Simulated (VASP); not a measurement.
SiGe2, 3 atoms in the cell. It takes space group Fm-3m (No. 225, cubic). Conventional cell: a = 6.152 Å, b = 6.152 Å, c = 6.152 Å, α = 90.00°, β = 90.00°, γ = 90.00°. Si (site symmetry m-3m) has 8 Ge at 2.66 Å within 3.5 Å. Within 3.5 Å of Ge (site symmetry -43m) lie 4 Si at 2.66 Å and 6 Ge at 3.08 Å. 

| Property | Result |
| --- | --- |
| Program | VASP 6.6.1 |
| Task | relaxation of cell and atoms |
| Functional | r2SCAN |
| Potentials or basis | VASP PAW PBE potentials, release 64 (Si, Ge_d) |
| Cutoff | 600 eV |
| k mesh | 14 × 14 × 14 |
| Occupations | gaussian, width 0.1 eV |
| Spin | no spin polarisation |
| Dipole correction | no |
| Further INCAR settings | ALGO = Normal; EDIFF = 1e-06; IBRION = 2; EDIFFG = -0.01; NSW = 100; ISIF = 3 |

Potentials or basis: VASP PAW PBE potentials, release 64 (Si, Ge_d).

Run with:

```sh
$ cat potpaw_PBE.64/Si/POTCAR potpaw_PBE.64/Ge_d/POTCAR > POTCAR
$ cp INCAR.step1 INCAR
$ mpirun -np 1 vasp_std > vasp.out
$ cp INCAR.step2 INCAR
$ mpirun -np 1 vasp_std > vasp.out
```

Hardware: 1 thread of Intel(R) Xeon(R) Platinum 8488C (Sapphire Rapids) (shared host).

Estimate the wall time of this run.

Wall time 9.5 min on 1 thread of Intel(R) Xeon(R) Platinum 8488C (Sapphire Rapids), with other jobs on the host, peak memory 0.32 GiB. Counts: k points 104, ion steps 2.
